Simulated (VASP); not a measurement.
Crystal: GaN.

```
CELL_PARAMETERS angstrom
0.00000 2.25350 2.25350
2.25350 0.00000 2.25350
2.25350 2.25350 0.00000
ATOMIC_POSITIONS crystal
Ga 0.00000 0.00000 0.00000
N 0.25000 0.25000 0.25000
```

```yaml
Program: VASP 6.6.1
Task: relaxation of cell and atoms
Functional: RPBE
Potentials_or_basis: VASP PAW PBE potentials, release 64 (Ga_d, N)
Cutoff: 600 eV
k_mesh: 8 × 8 × 8
Occupations: gaussian, width 0.1 eV
Spin: no spin polarisation
```

At the start: pressure 8.8 GPa; volume 11.44 Å³/atom.

Problem. How do energy, volume and symmetry change on relaxing?

Solution. Over 3 steps the energy falls by 15.4 meV/atom and the volume is 12.03 Å³/atom (+5.1 %); space group F-43m (No. 216, to 0.1 Å) before and after.

Step by step:
| step | energy change (eV) | largest force (eV/Å) | pressure (GPa) | volume (Å³) |
| --- | --- | --- | --- | --- |
| 1 | 0.0000 | 0.0000 | 8.84 | 22.89 |
| 2 | -0.0124 | 0.0000 | -5.70 | 25.04 |
| 3 | -0.0309 | 0.0000 | -0.03 | 24.06 |

Final structure:
```cif
data_structure
_symmetry_space_group_name_H-M 'P 1'
_symmetry_Int_Tables_number 1
_cell_length_a 3.2405
_cell_length_b 3.2405
_cell_length_c 3.2405
_cell_angle_alpha 60.000
_cell_angle_beta 60.000
_cell_angle_gamma 60.000
_cell_volume 24.06
loop_
_atom_site_label
_atom_site_type_symbol
_atom_site_fract_x
_atom_site_fract_y
_atom_site_fract_z
_atom_site_occupancy
Ga1 Ga 0.00000 0.00000 0.00000 1
N1 N 0.25000 0.25000 0.25000 1
```

Caveat: the PAW data sets were made with another functional, which shifts forces and pressure a little.

Timing: the RPBE cell relaxation behind this (2 atoms in its input) took 43 s on one MPI rank of Intel Xeon 8481C. The command was `mpirun -np 1 vasp_std > vasp.out`. The host was shared, so the time is rough.
